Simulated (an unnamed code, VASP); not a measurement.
Two plane-wave programs on WSe

```
W Se
1.0
     0.00000    2.79662    2.79662
     2.79662    0.00000    2.79662
     2.79662    2.79662    0.00000
W Se
1 1
Direct
  0.00000 0.00000 0.00000
  0.25000 0.25000 0.25000
```

Alike in both runs: task relaxation of cell and atoms; functional PBEsol; k mesh 14 × 14 × 14; occupations gaussian, width 0.1 eV; collinear spin.

```csv
,VASP,unnamed code
version,VASP 6.6.1,unnamed code
potentials or method,"VASP PAW PBE potentials, release 64 (W_sv, Se)","scalar-relativistic, plane waves, PAW"
plane-wave cutoff (eV),600,420
valence electrons in the cell,20,30
```

The unnamed code gave:

| Quantity | Value |
| --- | --- |
| gap on the k mesh at the Fermi level, each at its own relaxed structure (eV) | none |
| net moment per atom (μB) | 0.00 |
| relaxed volume (Å³/atom) | 21.77 |
| relaxed length of the cell vector where the two differ most in proportion (Å) | 3.949 |

Q: What did VASP give for the same quantities?

A: gap on the k mesh at the Fermi level, each at its own relaxed structure (eV): none; net moment per atom (μB): 0.00; relaxed volume (Å³/atom): 21.84; relaxed length of the cell vector where the two differ most in proportion (Å): 3.953.

VASP's potentials were made for PBE, not for PBEsol. A gap of «none» marks a metal or a gap that the smearing closes. VASP's potentials hold 20 valence electrons a cell and the unnamed code's 30, so a difference there can come from the potentials and not from the codes. The unnamed code's warnings: seeded moment not kept.

Spin-orbit coupling is off throughout.

Run times:

- unnamed code: 227 s of wall time on 1 thread of an Intel Xeon at 2.5 GHz (Skylake/Cascade Lake), started by `dft run input.yaml --threads 1 --pin off --max-ram 2560MiB --backend cpu --events-out ev --progress --plain --runs-dir out`.

Each run was timed once on a shared host, so it is rough. The unnamed code's time covers its whole relaxation, of 4 steps. The unnamed code was a development build.
